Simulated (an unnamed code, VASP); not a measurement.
## W2N: VASP beside the unnamed code

File INCAR:

```
PREC = Accurate ; ENCUT = 600
EDIFF = 1E-6 ; ISMEAR = 0
SIGMA = 0.1 ; LREAL = False
LASPH = True ; NELM = 120
ALGO = Normal ; ISIF = 2
LWAVE = False ; LCHARG = False
GGA = PE ; NBANDS = 60
GGA_COMPAT = False
```

File KPOINTS:

```
regular mesh
0
Gamma
  6 6 1
```

File POSCAR:

```
W2N
1.0
    2.8352056354      0.0000000000      0.0000000000
   -1.4176028177      2.4553601052      0.0000000000
    0.0000000000      0.0000000000     17.6566570000
W N
6 3
Direct
    0.0000000000      0.0000000000      0.0756870000
    0.0000000000      0.0000000000      0.9243130000
    0.3333333300      0.6666666700      0.2620270000
    0.6666666700      0.3333333300      0.7379730000
    0.3333333300      0.6666666700      0.4172000000
    0.6666666700      0.3333333300      0.5828000000
    0.0000000000      0.0000000000      0.5000000000
    0.3333333300      0.6666666700      0.1503330000
    0.6666666700      0.3333333300      0.8496670000
```

Input for the unnamed code:

```yaml
crystal:
  lattice:
    - [2.8352056354, 0.0, 0.0]
    - [-1.4176028177, 2.4553601052, 0.0]
    - [0.0, 0.0, 17.656657]
  atoms:
    - { symbol: W, position: [0.0, 0.0, 0.075687] }
    - { symbol: W, position: [0.0, 0.0, 0.924313] }
    - { symbol: W, position: [0.33333333, 0.66666667, 0.262027] }
    - { symbol: W, position: [0.66666667, 0.33333333, 0.737973] }
    - { symbol: W, position: [0.33333333, 0.66666667, 0.4172] }
    - { symbol: W, position: [0.66666667, 0.33333333, 0.5828] }
    - { symbol: "N", position: [0.0, 0.0, 0.5] }
    - { symbol: "N", position: [0.33333333, 0.66666667, 0.150333] }
    - { symbol: "N", position: [0.66666667, 0.33333333, 0.849667] }
basis:
  ecutwfc: 420
kpoints:
  mp_grid: { grid: [6, 6, 1] }
hamiltonian:
  xc: pbe
scf:
  occupations: { method: gaussian, width: 0.1 }
output:
  forces: true
  stress: true
  eigenvalues: true
```

Alike in both runs: task single point; functional PBE; k mesh 6 × 6 × 1; occupations gaussian, width 0.1 eV; no spin polarisation.

|  | VASP | unnamed code |
| --- | --- | --- |
| version | VASP 6.6.1 | unnamed code |
| potentials or method | VASP PAW PBE potentials, release 64 (W_sv, N) | scalar-relativistic, plane waves, PAW |
| plane-wave cutoff (eV) | 600 | 420 |
| valence electrons in the cell | 99 | 99 |

|  | VASP | unnamed code | unnamed code less VASP |
| --- | --- | --- | --- |
| gap on the k mesh at the Fermi level (eV) | none | none | - |
| pressure (GPa) | -0.9 | -1.7 | -0.87 |
| traceless stress, the component that is largest in VASP (GPa) | -1.09 | -1.29 | -0.193 |
| rms of the force components (eV/Å) | 0.189 | 0.154 | -0.0354 |

Atom by atom the forces differ by 0.036 eV/Å (rms over components). A gap of «none» marks a metal or a gap that the smearing closes. With one functional, cell and mesh, what is left measures potentials, basis and numerics.

The k mesh is coarse, so the values compare programs but aren't converged. Neither program's run includes spin-orbit coupling.

Time and hardware:

|  | VASP | unnamed code |
| --- | --- | --- |
| wall time | not given | 1.7 s |
| run on | 1 core | 2 threads |
| processor | virtual AMD Turin | Arm Neoverse V2 |
| launch command | `mpirun -np 1 vasp_std > vasp.out` | `dft run input.yaml --threads 2 --pin off --max-ram 5120MiB --backend cpu --events-out ev --progress --plain --runs-dir out` |

Each time is that of a single run on a host shared with other jobs, which can slow it. A run may also have computed things that aren't shown. The unnamed code was a development build.
